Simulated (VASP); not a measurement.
# Fe (P6_3/mmc) in VASP: further runs

Runs on Fe. Level: PBE. Tasks: electric field gradients.

Everything below comes from runs of VASP 6.6.1. Logs are shortened: lines on timing, memory, paths and dates and some standing lists are left out, and cuts for length are marked.

### 1 The cell of the first run

The structure is hexagonal, space group P6_3/mmc (No. 194). The conventional cell has a = 2.426 Å, b = 2.426 Å, c = 3.829 Å, α = 90.00°, β = 90.00°, γ = 120.00°. Fe (site symmetry -6m2) has 12 Fe at 2.37 to 2.43 Å within 3.1 Å.

### 2 Electric field gradients, PBE (volume scaled by 0.99)

Input file INCAR:

```
SYSTEM = Fe
PREC = Accurate
ENCUT = 520
EDIFF = 1E-8
ISMEAR = -1
SIGMA = 0.08
LREAL = .FALSE.
LASPH = .TRUE.
NELM = 100
ALGO = Normal
ISIF = 2
LWAVE = .FALSE.
LCHARG = .FALSE.
GGA = PE
LEFG = .TRUE.
NBANDS = 15
```

Input file KPOINTS:

```
regular mesh
0
G
  17 17 10
  0 0 0
```

Input file POSCAR:

```
Fe
1.0
    2.4260165292      0.0000000000      0.0000000000
   -1.2130082646      2.1009919443      0.0000000000
    0.0000000000      0.0000000000      3.8290850949
Fe
2
Direct
    0.3333333333      0.6666666667      0.2500000000
    0.6666666667      0.3333333333      0.7500000000
```

Potentials or basis: VASP PAW PBE potentials, release 64 (Fe).

Launch:

```
> cat potpaw_PBE.64/Fe/POTCAR > POTCAR
> mpirun -np 1 vasp_std > vasp.out
```

OUTCAR:

```text
SYSTEM = Fe
   PREC = Accurate
   ENCUT = 520
   EDIFF = 1E-8
   ISMEAR = -1
   LREAL = .FALSE.
   LASPH = .TRUE.
   NELM = 100
   ISIF = 2
   GGA = PE

 ion  position               nearest neighbor table
   1  0.333  0.667  0.250-   2 2.37   2 2.37   2 2.37   2 2.37   2 2.37   2 2.37
   2  0.667  0.333  0.750-   1 2.37   1 2.37   1 2.37   1 2.37   1 2.37   1 2.37

  LATTYP: Found a hexagonal cell.
 ALAT       =     2.4260165292
 C/A-ratio  =     1.5783425417

  Lattice vectors:

 A1 = (   2.4260165292,   0.0000000000,   0.0000000000)
 A2 = (  -1.2130082646,   2.1009919443,   0.0000000000)
 A3 = (   0.0000000000,   0.0000000000,   3.8290850949)

Analysis of symmetry for initial positions (statically):
=====================================================================
 Subroutine PRICEL returns:
 Original cell was already a primitive cell.

 Routine SETGRP: Setting up the symmetry group for a
 hexagonal supercell.

 Subroutine GETGRP returns: Found 24 space group operations
 (whereof 12 operations were pure point group operations)
 out of a pool of 24 trial point group operations.

The static configuration has the point symmetry D_3d.
 The point group associated with its full space group is D_6h.

Analysis of symmetry for dynamics (positions and initial velocities):
=====================================================================
 Subroutine PRICEL returns:
 Original cell was already a primitive cell.

 Routine SETGRP: Setting up the symmetry group for a
 hexagonal supercell.

 Subroutine GETGRP returns: Found 24 space group operations
 (whereof 12 operations were pure point group operations)
 out of a pool of 24 trial point group operations.

The dynamic configuration has the point symmetry D_3d.
 The point group associated with its full space group is D_6h.

 Subroutine INISYM returns: Found 24 space group operations
 (whereof 12 operations are pure point group operations),
 and found     1 'primitive' translations

----------------------------------------------------------------------------------------

                                     Primitive cell

  volume of cell :      19.5170

[... 136 lines left out ...]
 E-fermi :   7.4144     XC(G=0): -14.0468

 val. band max:        7.4112640050   @ k =   0.2941  -0.0000   0.2000
 cond. band min:       7.4157238121   @ k =   0.2941  -0.0000   0.0000
 fundamental gap:      0.0044598071
 Fermi energy:         7.4143573927

 k-point     1 :       0.0000    0.0000    0.0000
  band No.  band energies     occupation
      1      -1.7573      2.00000
      2       2.2149      2.00000
      3       5.6503      2.00000
      4       5.6503      2.00000
      5       5.8023      2.00000
      6       6.1512      2.00000
      7       6.1512      2.00000
      8       6.5053      1.99998
      9       6.5053      1.99998
     10       7.9921      0.00146
     11       8.1679      0.00016
     12       8.1679      0.00016
     13      16.6586      0.00000
     14      29.6362      0.00000
[... 401 lines left out ...]
      2       3.5467      2.00000
      3       3.8853      2.00000
      4       4.0698      2.00000
      5       5.3985      2.00000
      6       5.8210      2.00000
      7       6.2313      2.00000
      8       6.9188      1.99593
      9       7.5275      0.39120
     10       8.0887      0.00044
     11       8.3970      0.00001
     12      15.0487      0.00000
     13      17.0593      0.00000
     14      21.2480      0.00000
     15      22.0890      0.00000

 [... further k-points ...]

------------------------ aborting loop because EDIFF is reached ----------------------------------------

  FORCE on cell =-STRESS in cart. coord.  units (eV):
  Direction    XX          YY          ZZ          XY          YZ          ZX
  --------------------------------------------------------------------------------------
  -------------------------------------------------------------------------------------
  Total        1.5991475      1.5991475      1.7568342      0.0000000      0.0000000      0.0000000
  in kB      131.2761849    131.2761849    144.2208972      0.0000000      0.0000000      0.0000000
  external PRESSURE =     135.5910890 kB  Pullay stress =       0.0000000 kB

 VOLUME and BASIS-vectors are now :
 -----------------------------------------------------------------------------
  energy-cutoff  :      520.00
  volume of cell :       19.52
      direct lattice vectors                 reciprocal lattice vectors
     2.426016529  0.000000000  0.000000000     0.412198346  0.237982826  0.000000000
    -1.213008265  2.100991944  0.000000000     0.000000000  0.475965652  0.000000000
     0.000000000  0.000000000  3.829085095     0.000000000  0.000000000  0.261158991

 POSITION                                       TOTAL-FORCE (eV/Angst)
 -----------------------------------------------------------------------------------
     -0.00000      1.40066      0.95727         0.000000      0.000000      0.000000
      1.21301      0.70033      2.87181        -0.000000     -0.000000      0.000000
 -----------------------------------------------------------------------------------
    total drift:                                0.000000     -0.000000     -0.000000

  FREE ENERGIE OF THE ION-ELECTRON SYSTEM (eV)
  ---------------------------------------------------
  free  energy   TOTEN  =       -16.2995858929 eV

  energy  without entropy=      -16.2468596098  energy(sigma->0) =      -16.27322275

 Electric field gradients (V/A^2)
---------------------------------------------------------------------
 ion       V_xx      V_yy      V_zz      V_xy      V_xz      V_yz
---------------------------------------------------------------------
   1       3.985     3.986    -7.971     0.000     0.000    -0.000
   2       3.985     3.986    -7.971     0.000    -0.000     0.000
---------------------------------------------------------------------

 Electric field gradients after diagonalization (V/A^2)
 (convention: |V_zz| > |V_xx| > |V_yy|)
----------------------------------------------------------------------
 ion       V_xx      V_yy      V_zz     asymmetry (V_yy - V_xx)/ V_zz
----------------------------------------------------------------------
   1       3.986     3.985    -7.971       0.000
   2       3.986     3.985    -7.971       0.000
----------------------------------------------------------------------

           NMR quadrupolar parameters

 Cq : quadrupolar parameter    Cq=e*Q*V_zz/h
 eta: asymmetry parameters     (V_yy - V_xx)/ V_zz
 Q  : nuclear electric quadrupole moment in mb (millibarn)
----------------------------------------------------------------------
 ion       Cq(MHz)       eta       Q (mb)
----------------------------------------------------------------------
   1      -0.019       0.000       1.000
   2      -0.019       0.000       1.000
----------------------------------------------------------------------
```

Wall time 32 s (1 thread of Intel Xeon Platinum 8488C (Sapphire Rapids), shared host); peak memory 0.16 GiB.

Results:

| Property | Result |
| --- | --- |
| Free energy | -16.2996 eV |
| Pressure | 13.6 GPa |
| Band gap on the k mesh | zero (band 8 reaches 8.30 eV, above the bottom of band 9 at 6.36 eV) |

Electric field gradients, principal values (V/Å²):
```tsv
atom	least	middle	greatest (by size)
1 Fe	3.985	3.986	-7.971
2 Fe	3.985	3.986	-7.971
```

Caveat: without QUAD_EFG the Cq values of the log hold for a quadrupole moment of 1 mb, not for the nuclei; the run has no spin polarisation. Spin polarisation is off, so any magnetic state and its effect on volume and gap are missing.

### 3 Electric field gradients, PBE (equal xx and yy strain of +1 %)

Input file INCAR:

```
  PREC = Accurate
  ENCUT = 520
  EDIFF = 1E-8
  ISMEAR = -1
  SIGMA = 0.08
  LREAL = False
  LASPH = True
  NELM = 60
  ALGO = Normal
  ISIF = 2
  LWAVE = False
  LCHARG = False
  GGA = PE
  LEFG = True
  NBANDS = 15
```

Input file KPOINTS:

```
regular mesh
0
Gamma
  17 17 10
```

Input file POSCAR:

```
Fe
1.0
    2.4584991612      0.0000000000      0.0000000000
   -1.2292495806      2.1291227288      0.0000000000
    0.0000000000      0.0000000000      3.8419344700
Fe
2
Direct
    0.3333333333      0.6666666667      0.2500000000
    0.6666666667      0.3333333333      0.7500000000
```

Potentials or basis: VASP PAW PBE potentials, release 64 (Fe).

Launch:

```
> cat potpaw_PBE.64/Fe/POTCAR > POTCAR
> mpirun -np 1 vasp_std > vasp.out
```

OUTCAR:

```text
PREC = Accurate
   ENCUT = 520
   EDIFF = 1E-8
   ISMEAR = -1
   LREAL = False
   LASPH = True
   NELM = 60
   ISIF = 2
   GGA = PE

 ion  position               nearest neighbor table
   1  0.333  0.667  0.250-   2 2.39   2 2.39   2 2.39   2 2.39   2 2.39   2 2.39
   2  0.667  0.333  0.750-   1 2.39   1 2.39   1 2.39   1 2.39   1 2.39   1 2.39

  LATTYP: Found a hexagonal cell.
 ALAT       =     2.4584991612
 C/A-ratio  =     1.5627153878

  Lattice vectors:

 A1 = (   2.4584991612,   0.0000000000,   0.0000000000)
 A2 = (  -1.2292495806,   2.1291227288,   0.0000000000)
 A3 = (   0.0000000000,   0.0000000000,   3.8419344700)

Analysis of symmetry for initial positions (statically):
=====================================================================
 Subroutine PRICEL returns:
 Original cell was already a primitive cell.

 Routine SETGRP: Setting up the symmetry group for a
 hexagonal supercell.

 Subroutine GETGRP returns: Found 24 space group operations
 (whereof 12 operations were pure point group operations)
 out of a pool of 24 trial point group operations.

The static configuration has the point symmetry D_3d.
 The point group associated with its full space group is D_6h.

Analysis of symmetry for dynamics (positions and initial velocities):
=====================================================================
 Subroutine PRICEL returns:
 Original cell was already a primitive cell.

 Routine SETGRP: Setting up the symmetry group for a
 hexagonal supercell.

 Subroutine GETGRP returns: Found 24 space group operations
[... 578 lines left out ...]
      5       5.1151      2.00000
      6       5.5706      2.00000
      7       5.9190      2.00000
      8       6.6342      1.99073
      9       7.1511      0.50266
     10       7.6886      0.00081
     11       8.0270      0.00001
     12      14.5636      0.00000
     13      16.5471      0.00000
     14      20.4665      0.00000
     15      21.2500      0.00000

 [... further k-points ...]

------------------------ aborting loop because EDIFF is reached ----------------------------------------

  FORCE on cell =-STRESS in cart. coord.  units (eV):
  Direction    XX          YY          ZZ          XY          YZ          ZX
  --------------------------------------------------------------------------------------
  -------------------------------------------------------------------------------------
  Total        0.2635299      0.2635299      0.9370931      0.0000000     -0.0000000     -0.0000000
  in kB       20.9951859     20.9951859     74.6573545      0.0000000     -0.0000000     -0.0000000
  external PRESSURE =      38.8825755 kB  Pullay stress =       0.0000000 kB

 VOLUME and BASIS-vectors are now :
 -----------------------------------------------------------------------------
  energy-cutoff  :      520.00
  volume of cell :       20.11
      direct lattice vectors                 reciprocal lattice vectors
     2.458499161  0.000000000  0.000000000     0.406752223  0.234838506  0.000000000
    -1.229249581  2.129122729  0.000000000     0.000000000  0.469677011  0.000000000
     0.000000000  0.000000000  3.841934470     0.000000000  0.000000000  0.260285543

 POSITION                                       TOTAL-FORCE (eV/Angst)
 -----------------------------------------------------------------------------------
     -0.00000      1.41942      0.96048         0.000000     -0.000000      0.000000
      1.22925      0.70971      2.88145        -0.000000      0.000000      0.000000
 -----------------------------------------------------------------------------------
    total drift:                                0.000000     -0.000000     -0.000000

  FREE ENERGIE OF THE ION-ELECTRON SYSTEM (eV)
  ---------------------------------------------------
  free  energy   TOTEN  =       -16.3285501375 eV

  energy  without entropy=      -16.2738459871  energy(sigma->0) =      -16.30119806

 Electric field gradients (V/A^2)
---------------------------------------------------------------------
 ion       V_xx      V_yy      V_zz      V_xy      V_xz      V_yz
---------------------------------------------------------------------
   1       4.965     4.964    -9.930    -0.001     0.000    -0.000
   2       4.965     4.964    -9.930    -0.001    -0.000     0.000
---------------------------------------------------------------------

 Electric field gradients after diagonalization (V/A^2)
 (convention: |V_zz| > |V_xx| > |V_yy|)
----------------------------------------------------------------------
 ion       V_xx      V_yy      V_zz     asymmetry (V_yy - V_xx)/ V_zz
----------------------------------------------------------------------
   1       4.965     4.964    -9.930       0.000
   2       4.965     4.964    -9.930       0.000
----------------------------------------------------------------------

           NMR quadrupolar parameters

 Cq : quadrupolar parameter    Cq=e*Q*V_zz/h
 eta: asymmetry parameters     (V_yy - V_xx)/ V_zz
 Q  : nuclear electric quadrupole moment in mb (millibarn)
----------------------------------------------------------------------
 ion       Cq(MHz)       eta       Q (mb)
----------------------------------------------------------------------
   1      -0.024       0.000       1.000
   2      -0.024       0.000       1.000
----------------------------------------------------------------------
```

OSZICAR:

```text
N       E                     dE             d eps       ncg     rms          rms(c)
DAV:   1     0.769630435189E+02    0.76963E+02   -0.73106E+03  6052   0.145E+03
DAV:   2    -0.174202035328E+02   -0.94383E+02   -0.84272E+02  5940   0.245E+02
DAV:   3    -0.194762765285E+02   -0.20561E+01   -0.19692E+01  7228   0.523E+01
DAV:   4    -0.194887780365E+02   -0.12502E-01   -0.12500E-01  6948   0.350E+00
DAV:   5    -0.194889361710E+02   -0.15813E-03   -0.15813E-03  7354   0.389E-01    0.175E+01
DAV:   6    -0.165486250330E+02    0.29403E+01   -0.12208E+01  6612   0.751E+01    0.249E+00
DAV:   7    -0.163672501287E+02    0.18137E+00   -0.84148E-01  7032   0.183E+01    0.104E+00
DAV:   8    -0.163401080164E+02    0.27142E-01   -0.53119E-03  8944   0.115E+00    0.500E-01
DAV:   9    -0.163285842547E+02    0.11524E-01   -0.20153E-03  9038   0.544E-01    0.765E-02
DAV:  10    -0.163285604781E+02    0.23777E-04   -0.18536E-04  7712   0.250E-01    0.345E-02
DAV:  11    -0.163285486409E+02    0.11837E-04   -0.12850E-05  7654   0.798E-02    0.350E-03
DAV:  12    -0.163285496423E+02   -0.10015E-05   -0.66356E-07  6717   0.102E-02    0.170E-03
DAV:  13    -0.163285499009E+02   -0.25854E-06   -0.78298E-09  5808   0.105E-03    0.468E-04
DAV:  14    -0.163285501415E+02   -0.24062E-06   -0.11904E-09  3607   0.412E-04    0.536E-05
DAV:  15    -0.163285501375E+02    0.40204E-08   -0.33326E-10  3474   0.266E-04
   1 F= -.16328550E+02 E0= -.16301198E+02  d E =-.547042E-01
```

Run time: 41 s. Hardware: 1 thread of Intel Xeon Platinum 8488C (Sapphire Rapids), shared host; peak memory 0.16 GiB.

What came out:

| Quantity | Value |
| --- | --- |
| Free energy | -16.3286 eV |
| Pressure | 3.9 GPa |
| Band gap on the k mesh | zero (band 8 reaches 7.88 eV, above the bottom of band 9 at 6.06 eV) |

Electric field gradients, principal values (V/Å²):
| atom | least | middle | greatest (by size) |
| --- | --- | --- | --- |
| 1 Fe | 4.964 | 4.965 | -9.930 |
| 2 Fe | 4.964 | 4.965 | -9.930 |

Caveat: the cell differs from its parent crystal (equal xx and yy strain of +1 %); without QUAD_EFG the Cq values of the log hold for a quadrupole moment of 1 mb, not for the nuclei; the run has no spin polarisation. Spin polarisation is off, so any magnetic state and its effect on volume and gap are missing.

(Continued in part 2 of 2.)
